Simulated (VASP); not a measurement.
# TaN (Fmmm) in VASP: single point with r2SCAN

Aim: the single point of TaN with r2SCAN.

Everything below comes from runs of VASP 6.6.1. Logs are shortened: lines on timing, memory, paths and dates and some standing lists are left out, and cuts for length are marked.

**1. The cell of the first run**

It takes space group Fmmm (No. 69, orthorhombic). The conventional cell has a = 4.031 Å, b = 4.358 Å, c = 4.685 Å, α = 90.00°, β = 90.00°, γ = 90.00°. Within 2.7 Å of Ta (site symmetry mmm) lie 6 N at 2.02 to 2.34 Å. Within 2.7 Å of N (site symmetry mmm) lie 6 Ta at 2.02 to 2.34 Å.

**2. Single point, r2SCAN (strain +0.0750 x Voigt [1, -1, 0, 0, 0, 0])**

File POSCAR:

```
TaN
1.0
    0.0000000000      2.0155750000      2.1790000000
    2.3424250000      0.0000000000      2.1790000000
    2.3424250000      2.0155750000      0.0000000000
Ta N
1 1
Direct
    0.5000000000      0.5000000000      0.5000000000
    0.0000000000      0.0000000000      0.0000000000
```

File INCAR.step1:

```
PREC     = Accurate       # precision mode
ENCUT    = 520            # plane-wave cutoff, eV
ISMEAR   = 0              # smearing method
SIGMA    = 0.15           # smearing width, eV
LREAL    = False          # projectors in reciprocal space
LASPH    = True           # aspherical terms in the spheres
NELM     = 100            # most SCF steps
NBANDS   = 15             # bands
GGA      = PE             # functional
ALGO     = Normal         # electronic algorithm
EDIFF    = 1E-4           # SCF threshold, eV
LWAVE    = True           # write WAVECAR
LCHARG   = False          # write CHGCAR
```

File INCAR.step2:

```
PREC     = Accurate       # precision mode
ENCUT    = 520            # plane-wave cutoff, eV
EDIFF    = 1E-6           # SCF threshold, eV
ISMEAR   = 0              # smearing method
SIGMA    = 0.15           # smearing width, eV
LREAL    = False          # projectors in reciprocal space
LASPH    = True           # aspherical terms in the spheres
NELM     = 100            # most SCF steps
ALGO     = Normal         # electronic algorithm
ISIF     = 2              # what is computed and relaxed
LWAVE    = False          # write WAVECAR
LCHARG   = True           # write CHGCAR
METAGGA  = R2SCAN         # meta-GGA
LMIXTAU  = True         
LELF     = True           # ELF
LVHAR    = True         
NBANDS   = 15             # bands
ISTART   = 1
```

File KPOINTS:

```
Automatic mesh
0
Gamma
  18 18 18
```

Potentials or basis: VASP PAW PBE potentials, release 64 (Ta_pv, N).

On the command line:

```console
cat potpaw_PBE.64/Ta_pv/POTCAR potpaw_PBE.64/N/POTCAR > POTCAR
cp INCAR.step1 INCAR
mpirun -np 1 vasp_std > vasp.out
cp INCAR.step2 INCAR
mpirun -np 1 vasp_std > vasp.out
```

OUTCAR:

```text
PREC = Accurate
   ENCUT = 520
   EDIFF = 1E-6
   ISMEAR = 0
   LREAL = False
   LASPH = True
   NELM = 100
   ISIF = 2
   METAGGA = R2SCAN
   ISTART = 1

 ion  position               nearest neighbor table
   1  0.500  0.500  0.500-   2 2.02   2 2.02   2 2.18   2 2.18   2 2.34   2 2.34
   2  0.000  0.000  0.000-   1 2.02   1 2.02   1 2.18   1 2.18   1 2.34   1 2.34

  LATTYP: Found a face centered orthorhombic cell.
 ALAT       =     4.0311500000
 B/A-ratio  =     1.0810810811
 C/A-ratio  =     1.1621621622

  Lattice vectors:

 A1 = (  -2.3424250000,   0.0000000000,  -2.1790000000)
 A2 = (  -2.3424250000,   2.0155750000,   0.0000000000)
 A3 = (   0.0000000000,   2.0155750000,  -2.1790000000)

Analysis of symmetry for initial positions (statically):
=====================================================================
 Subroutine PRICEL returns:
 Original cell was already a primitive cell.

 Routine SETGRP: Setting up the symmetry group for a
 face centered orthorhombic supercell.

 Subroutine GETGRP returns: Found  8 space group operations
 (whereof  8 operations were pure point group operations)
 out of a pool of  8 trial point group operations.

The static configuration has the point symmetry D_2h.

Analysis of symmetry for dynamics (positions and initial velocities):
=====================================================================
 Subroutine PRICEL returns:
 Original cell was already a primitive cell.

 Routine SETGRP: Setting up the symmetry group for a
 face centered orthorhombic supercell.

 Subroutine GETGRP returns: Found  8 space group operations
 (whereof  8 operations were pure point group operations)
 out of a pool of  8 trial point group operations.

The dynamic configuration has the point symmetry D_2h.

 Subroutine INISYM returns: Found  8 space group operations
 (whereof  8 operations are pure point group operations),
 and found     1 'primitive' translations

----------------------------------------------------------------------------------------

                                     Primitive cell

  volume of cell :      20.5756

  direct lattice vectors                    reciprocal lattice vectors
     0.000000000  2.015575000  2.179000000    -0.213454006  0.248068169  0.229463056
     2.342425000  0.000000000  2.179000000     0.213454006 -0.248068169  0.229463056
     2.342425000  2.015575000  0.000000000     0.213454006  0.248068169 -0.229463056

  length of vectors
[... 92 lines left out ...]
   PSTRESS=    0.0 pullay stress
   NELECT =      16.0000    total number of electrons
   NUPDOWN=      -1.0000    fix difference up-down
   EMIN   =  10.00;   EMAX   =-10.00  energy-range for DOS
   EFERMI =   0.00;   METHOD = LEGACY
   ISMEAR =     0;   SIGMA  =   0.15  broadening in eV -4-tet -1-fermi 0-gaus
   EFERMI_NEDOS =   21; number of points for ismear=-14 and -15
   IALGO  =     38    algorithm
   IMIX   =      4    mixing-type and parameters
     AMIX     =   0.40;   BMIX     =  1.00
     AMIX_MAG =   1.60;   BMIX_MAG =  1.00
  volume/ion in A,a.u.               =      10.29        69.43
  Fermi-wavevector in a.u.,A,eV,Ry     =   1.505443  2.844874 30.835664  2.266357
  Thomas-Fermi vector in A             =   2.616291
   LORBIT       =      0    0 simple, 1 ext, 2 COOP (PROOUT), +10 PAW based schemes
   METAGGA = R2SCAN    functional components
   LHFCALC =     F    Hartree Fock is set to
   AEXX    =    0.0000 exact exchange contribution
   IVDW    =     0    specifies the selected vdW correction
   LEPSILON=     F    determine dielectric tensor
   LRPA    =     F    only Hartree local field effects (RPA)
 non-spin polarized calculation
 Gauss-broadening in eV      SIGMA  =   0.15
  energy-cutoff  :      520.00
  volume of cell :       20.58
 maximum number of plane-waves:       576
 NGX is ok and might be reduce to    24

 number of electron      15.9999999 magnetization

 Free energy of the ion-electron system (eV)
  ---------------------------------------------------
  ext. energy  EPLUGINS =         0.00000000
  ---------------------------------------------------
  free energy    TOTEN  =       -59.11337907 eV

  energy without entropy =      -59.10463774  energy(sigma->0) =      -59.10900841

 E-fermi :   9.9174     XC(G=0): -14.6443

 val. band max:        9.9172101111   @ k =   0.2778   0.0556  -0.0000
 cond. band min:       9.9224861223   @ k =  -0.2222   0.2778   0.1111
 fundamental gap:      0.0052760112
 Fermi energy:         9.9173647799

 k-point     1 :       0.0000    0.0000    0.0000
  band No.  band energies     occupation
      1     -27.0622      2.00000
      2     -27.0436      2.00000
      3     -27.0040      2.00000
      4     -10.4020      2.00000
      5       5.4314      2.00000
      6       5.6186      2.00000
      7       6.1880      2.00000
      8       6.8681      2.00000
      9       7.9003      2.00000
     10       8.1945      2.00000
     11       8.7944      2.00000
     12      10.1603      0.02201
     13      14.3260      0.00000
     14      19.8053      0.00000
[... 401 lines left out ...]
      2     -27.1402      2.00000
      3     -27.0449      2.00000
      4      -8.9221      2.00000
      5       1.7780      2.00000
      6       2.8614      2.00000
      7       3.2324      2.00000
      8       9.0868      2.00000
      9       9.2945      2.00000
     10      10.3123      0.00020
     11      12.5836      0.00000
     12      13.0555      0.00000
     13      18.0122      0.00000
     14      19.8056      0.00000
     15      23.2161      0.00000

 [... further k-points ...]

------------------------ aborting loop because EDIFF is reached ----------------------------------------

  FORCE on cell =-STRESS in cart. coord.  units (eV):
  Direction    XX          YY          ZZ          XY          YZ          ZX
  --------------------------------------------------------------------------------------
  -------------------------------------------------------------------------------------
  Total       -1.1753379     11.2707116      1.5120388      0.0000000      0.0000000      0.0000000
  in kB      -91.5211470    877.6271208    117.7393531      0.0000000      0.0000000      0.0000000
  external PRESSURE =     301.2817756 kB  Pullay stress =       0.0000000 kB

 VOLUME and BASIS-vectors are now :
 -----------------------------------------------------------------------------
  energy-cutoff  :      520.00
  volume of cell :       20.58
      direct lattice vectors                 reciprocal lattice vectors
     0.000000000  2.015575000  2.179000000    -0.213454006  0.248068169  0.229463056
     2.342425000  0.000000000  2.179000000     0.213454006 -0.248068169  0.229463056
     2.342425000  2.015575000  0.000000000     0.213454006  0.248068169 -0.229463056

 POSITION                                       TOTAL-FORCE (eV/Angst)
 -----------------------------------------------------------------------------------
      2.34242      2.01558      2.17900         0.000000      0.000000      0.000000
      0.00000      0.00000      0.00000         0.000000      0.000000      0.000000
 -----------------------------------------------------------------------------------
    total drift:                                0.000000     -0.000000     -0.000000

  FREE ENERGIE OF THE ION-ELECTRON SYSTEM (eV)
  ---------------------------------------------------
  free  energy   TOTEN  =       -59.1133790743 eV

  energy  without entropy=      -59.1046377372  energy(sigma->0) =      -59.10900841
```

OUTCAR.step1:

```text
PREC = Accurate
   ENCUT = 520
   ISMEAR = 0
   LREAL = False
   LASPH = True
[... 656 lines left out ...]
      2.34242      2.01558      2.17900         0.000000     -0.000000      0.000000
      0.00000      0.00000      0.00000         0.000000      0.000000      0.000000
 -----------------------------------------------------------------------------------
    total drift:                                0.000000     -0.000000     -0.000000

  FREE ENERGIE OF THE ION-ELECTRON SYSTEM (eV)
  ---------------------------------------------------
  free  energy   TOTEN  =       -21.2941266862 eV

  energy  without entropy=      -21.2851364514  energy(sigma->0) =      -21.28963157
```

OSZICAR.step1:

```text
N       E                     dE             d eps       ncg     rms          rms(c)
DAV:   1     0.906169575765E+02    0.90617E+02   -0.88250E+03 26006   0.114E+03
DAV:   2    -0.216472447909E+02   -0.11226E+03   -0.10581E+03 32152   0.306E+02
DAV:   3    -0.244141071681E+02   -0.27669E+01   -0.27485E+01 28757   0.449E+01
DAV:   4    -0.244243709328E+02   -0.10264E-01   -0.10261E-01 34046   0.292E+00
DAV:   5    -0.244244325270E+02   -0.61594E-04   -0.61592E-04 29168   0.203E-01    0.275E+01
DAV:   6    -0.213638335664E+02    0.30606E+01   -0.61235E+00 32269   0.271E+01    0.114E+01
DAV:   7    -0.213283024269E+02    0.35531E-01   -0.67928E-01 29975   0.644E+00    0.797E+00
DAV:   8    -0.213031358089E+02    0.25167E-01   -0.13443E-01 31935   0.301E+00    0.189E+00
DAV:   9    -0.212941631419E+02    0.89727E-02   -0.21542E-02 29030   0.120E+00    0.277E-01
DAV:  10    -0.212941507805E+02    0.12361E-04   -0.14923E-03 30794   0.418E-01    0.441E-02
DAV:  11    -0.212941266862E+02    0.24094E-04   -0.62884E-05 18614   0.101E-01
   1 F= -.21294127E+02 E0= -.21289632E+02  d E =-.899023E-02
```

Wall time 8.2 min (1 thread of Intel Xeon 6975P-C (Granite Rapids), shared host); peak memory 0.37 GiB.

Results:

| Property | Result |
| --- | --- |
| Free energy | -59.1134 eV |
| Pressure | 30.1 GPa |
| Band gap on the k mesh | zero (bands 8 and 9 overlap by 3.88 eV) |

Stress tensor (GPa, compression positive):
```
-9.15  0.00  0.00
 0.00 87.76  0.00
 0.00  0.00 11.77
```

Caveat: the cell differs from its parent crystal (strain +0.0750 x Voigt [1, -1, 0, 0, 0, 0]); the stress differs along the axes, from -9 to 88 GPa; the PAW data sets were made with another functional, which shifts forces and pressure a little; spin-orbit coupling is left out, which moves the levels of the heavy elements.
